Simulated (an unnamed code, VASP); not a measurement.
CaMg in VASP and in the unnamed code

File INCAR:

```
  PREC = Accurate
  ENCUT = 520
  EDIFF = 1E-6
  ISMEAR = 0
  SIGMA = 0.15
  LREAL = False
  LASPH = True
  NELM = 100
  ALGO = Normal
  ISIF = 2
  LWAVE = False
  LCHARG = False
  NBANDS = 13
```

Contents of KPOINTS:

```
regular mesh
0
Gamma
  15 15 8
```

File POSCAR:

```
CaMg
1.0
    3.6681185438      0.0000000000      0.0000000000
   -1.8340592719      3.1766838430      0.0000000000
    0.0000000000      0.0000000000      5.7909669400
Ca Mg
1 1
Direct
    0.0000000000      0.0000000000      0.5000000000
    0.6666666667      0.3333333333      0.0000000000
```

Input for the unnamed code:

```yaml
crystal:
  lattice:
    - [3.6681185438, 0.0, 0.0]
    - [-1.8340592719, 3.176683843, 0.0]
    - [0.0, 0.0, 5.79096694]
  atoms:
    - { symbol: Ca, position: [0.0, 0.0, 0.5] }
    - { symbol: Mg, position: [0.6666666667, 0.3333333333, 0.0] }
basis:
  ecutwfc: 420
kpoints:
  mp_grid: { grid: [15, 15, 8] }
hamiltonian:
  xc: lda
scf:
  occupations: { method: gaussian, width: 0.15 }
output:
  forces: true
  stress: true
  eigenvalues: true
```

Change from the starting cell: strain +0.000 along x and y, +0.030 along z, atoms carried along.

Alike in both runs: task single point; functional LDA; k mesh 15 × 15 × 8; occupations gaussian, width 0.15 eV; no spin polarisation.

|  | VASP | unnamed code |
| --- | --- | --- |
| version | VASP 6.6.1 | unnamed code |
| potentials or method | VASP PAW LDA potentials, release 64 (Ca_sv, Mg) | scalar-relativistic, plane waves, PAW |
| plane-wave cutoff (eV) | 520 | 420 |
| valence electrons in the cell | 12 | 20 |

The unnamed code gave:

```
gap on the k mesh at the Fermi level (eV)                     : none
pressure (GPa)                                                : -2.4
traceless stress, the component that is largest in VASP (GPa) : -1.16
```

Problem. What did VASP give for the same quantities?

Solution. gap on the k mesh at the Fermi level (eV): none; pressure (GPa): -2.5; traceless stress, the component that is largest in VASP (GPa): -1.26.

LDA's correlation is that of Perdew and Zunger in VASP and of Perdew and Wang (1992) in the unnamed code. A gap of «none» marks a metal or a gap that the smearing closes. VASP's potentials hold 12 valence electrons a cell and the unnamed code's 20, so a difference there can come from the potentials and not from the codes.
